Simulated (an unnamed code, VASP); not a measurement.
BP: VASP beside the unnamed code

The input POSCAR:

```
BP
1.0
   -0.0226831568      2.2683156780      2.2683156780
    2.2683156780     -0.0226831568      2.2683156780
    2.2456325213      2.2456325213      0.0000000000
B P
1 1
Direct
   -0.0007706352     -0.0007706352      0.0007706352
    0.2507706352      0.2507706352      0.2492293648
```

File INCAR.step1:

```
PREC = Accurate ; ENCUT = 520
ISMEAR = 0 ; SIGMA = 0.01
LREAL = F ; LASPH = T
NELM = 60 ; NBANDS = 11
GGA = PE ; ALGO = Normal
EDIFF = 1E-4 ; LWAVE = T
LCHARG = F
```

File INCAR.step2:

```
PREC = Accurate ; ENCUT = 520
EDIFF = 1E-6 ; ISMEAR = 0
SIGMA = 0.01 ; LREAL = F
LASPH = T ; NELM = 60
ALGO = Normal ; ISIF = 2
LWAVE = F ; LCHARG = F
METAGGA = R2SCAN ; LMIXTAU = T
NBANDS = 11 ; ISTART = 1
```

The input KPOINTS:

```
Automatic mesh
0
Gamma
  10 10 10
```

Input for the unnamed code:

```yaml
crystal:
  lattice:
    - [-0.0226831568, 2.268315678, 2.268315678]
    - [2.268315678, -0.0226831568, 2.268315678]
    - [2.2456325213, 2.2456325213, 0.0]
  atoms:
    - { symbol: B, position: [-0.0007706352, -0.0007706352, 0.0007706352] }
    - { symbol: P, position: [0.2507706352, 0.2507706352, 0.2492293648] }
kpoints:
  mp_grid: { grid: [10, 10, 10] }
  band_path:
    path:
      - [0.0, 0.0, 0.0]
      - [-0.5, -0.5, 0.0]
      - [-0.375, -0.375, 0.25]
      - [-0.375, 0.0, 0.375]
      - [0.0, 0.0, 0.5]
      - [-0.5, -0.25, 0.25]
      - [0.427083, 0.427083, 0.0]
    npoints: 1
hamiltonian:
  xc: r2scan
scf:
  occupations: { method: fixed }
  n_extra_bands: 4
output:
  forces: true
  stress: true
  eigenvalues: true
```

Change from the starting cell: shear_xy strain -2.0%.

Alike in both runs: task single point; functional r2SCAN; k mesh 10 × 10 × 10; no spin polarisation.

```csv
,VASP,unnamed code
version,VASP 6.6.1,unnamed code
potentials or method,"VASP PAW PBE potentials, release 64 (B, P)","plane waves, PAW"
plane-wave cutoff (eV),520,500
occupations,"gaussian, width 0.01 eV",fixed
valence electrons in the cell,8,8
```

```csv
,VASP,unnamed code,unnamed code less VASP
gap on the k mesh at the Fermi level (eV),1.32,1.30,-0.029
pressure (GPa),-0.5,0.0,+0.51
"traceless stress, the component that is largest in VASP (GPa)",3.96,3.95,-0.008
```

VASP's potentials were made for PBE, not for r2SCAN.

Time and hardware:

|  | VASP | unnamed code |
| --- | --- | --- |
| wall time | not given | 4.7 s |
| run on | 1 core | 2 threads |
| processor | Intel Xeon Platinum 8488C (Sapphire Rapids) | not recorded |
| launch command | `mpirun -np 1 vasp_std > vasp.out` | `dft run input.yaml --threads 2 --pin off --max-ram 2211MiB --backend cpu --events-out ev --progress --plain --runs-dir out` |

Each run was timed once on a shared host, so it is rough. A time includes anything else that the run computed. The unnamed code was a development build.
